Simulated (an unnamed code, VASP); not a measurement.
# One calculation of Se, two programs

INCAR

```
SYSTEM = Se
PREC = Accurate
ENCUT = 600
EDIFF = 1E-6
ISMEAR = 0
SIGMA = 0.02
LREAL = .False.
LASPH = .True.
NELM = 80
ALGO = Normal
ISIF = 3
LWAVE = .False.
LCHARG = .False.
GGA = PE
IBRION = 2
NSW = 100
EDIFFG = -0.01
```

The input KPOINTS:

```
Automatic mesh
0
Gamma
  10 10 8
  0 0 0
```

Contents of POSCAR:

```
Se
1.0
    3.5903870982      0.0000000000      0.0000000000
    0.0000000000      3.5903870982      0.0000000000
    0.0000000000      0.0000000000      4.7672022967
Se
2
Direct
    0.0000000000      0.5000000000      0.9206413621
    0.5000000000      0.0000000000      0.0793586379
```

Input for the unnamed code:

```yaml
crystal:
  lattice:
    - [3.5903870982, 0.0, 0.0]
    - [0.0, 3.5903870982, 0.0]
    - [0.0, 0.0, 4.7672022967]
  atoms:
    - { symbol: Se, position: [0.0, 0.5, 0.9206413621] }
    - { symbol: Se, position: [0.5, 0.0, 0.0793586379] }
basis:
  ecutwfc: 420
kpoints:
  mp_grid: { grid: [10, 10, 8] }
hamiltonian:
  xc: pbe
scf:
  occupations: { method: gaussian, width: 0.02 }
output:
  forces: true
  stress: true
  eigenvalues: true
relax:
  adjacent_minimum: "off"
  f_tol: 0.01
  max_steps: 80
  cell: { stress_tol: 0.05 }
```

Alike in both runs: task relaxation of cell and atoms; functional PBE; k mesh 10 × 10 × 8; occupations gaussian, width 0.02 eV; no spin polarisation.

|  | VASP | unnamed code |
| --- | --- | --- |
| version | VASP 6.6.1 | unnamed code |
| potentials or method | VASP PAW PBE potentials, release 64 (Se) | scalar-relativistic, plane waves, PAW |
| plane-wave cutoff (eV) | 600 | 420 |
| valence electrons in the cell | 12 | 32 |

```tsv
	VASP	unnamed code	unnamed code less VASP
gap on the k mesh at the Fermi level, each at its own relaxed structure (eV)	none	none	-
relaxed volume (Å³/atom)	30.89	30.95	+0.063
relaxed length of the cell vector where the two differ most in proportion (Å)	4.757	4.766	+0.0098
```

A gap of «none» marks a metal or a gap that the smearing closes. VASP's potentials hold 12 valence electrons a cell and the unnamed code's 32, so a difference there can come from the potentials and not from the codes.

Cost of the runs:

|  | unnamed code | VASP |
| --- | --- | --- |
| wall time | 58 s | not given |
| run on | 1 thread | 1 core |
| processor | Intel Xeon at 2.5 GHz (Skylake/Cascade Lake) | Intel Xeon 6975P-C (Granite Rapids) |
| launch command | `dft run input.yaml --threads 1 --pin off --max-ram 2560MiB --backend cpu --events-out ev --progress --plain --runs-dir out` | `mpirun -np 1 vasp_std > vasp.out` |

Each run was timed once on a host shared with other jobs, which can slow it. The unnamed code's time covers its whole relaxation, of 4 steps. The unnamed code was a development build. These times show the scale of the cost.
